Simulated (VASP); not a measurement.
Wanted: the native input for a VASP 6.6.1 run.

```
Task                   : single point
Functional             : PBE
Potentials or basis    : VASP PAW PBE potentials, release 64 (Nb_sv, Cu, P)
Cutoff                 : 520 eV
k mesh                 : 6 × 4 × 4
Occupations            : gaussian, width 0.2 eV
Spin                   : no spin polarisation
Dipole correction      : no
Further INCAR settings : ALGO = Normal; EDIFF = 1e-06; NBANDS = 44
```

The structure of NbCuP2 lies in POSCAR:

```
NbCuP2
1.0
   -3.5730954365      0.0000182958      0.0000311962
    0.0001920293     -0.0004173761     -5.5255052082
   -0.0000004620     -6.1849507222     -0.0002033702
Nb Cu P
2 2 4
Direct
   -0.0000850921      0.5000109574      0.9999881627
    0.4999359014      0.4999954527      0.5000152342
    0.0001732664      0.0000098205      0.9999342784
    0.5002766460     -0.0000146116      0.4998960060
    0.4999096159      0.2304769701      0.8333988179
    0.9999308250      0.2305179948      0.3333758336
    0.4999059776      0.7695116333      0.8333438428
    0.9999528598      0.7694917826      0.3333811578
```

One way to write it, as run:

INCAR

```
PREC = Accurate
ENCUT = 520
EDIFF = 1E-6
ISMEAR = 0
SIGMA = 0.2
LREAL = F
LASPH = T
NELM = 60
ALGO = Normal
ISIF = 2
LWAVE = F
LCHARG = T
GGA = PE
LELF = T
LVHAR = T
NBANDS = 44
```

KPOINTS

```
regular mesh
0
Gamma
  6 4 4
```

Potentials or basis: VASP PAW PBE potentials, release 64 (Nb_sv, Cu, P).

Run with:

```bash
$ cat potpaw_PBE.64/Nb_sv/POTCAR potpaw_PBE.64/Cu/POTCAR potpaw_PBE.64/P/POTCAR > POTCAR
$ mpirun -np 1 vasp_std > vasp.out
```

Results of the run:

* Pressure: -0.2 GPa
* Largest force: 0.021 eV/Å
* Band gap on the k mesh: zero (bands 34 and 35 overlap by 0.43 eV)

It took 7.5 min on 1 thread of Intel(R) Xeon(R) Platinum 8375C CPU @ 2.90GHz (Ice Lake) (shared host), peak memory 0.38 GiB.
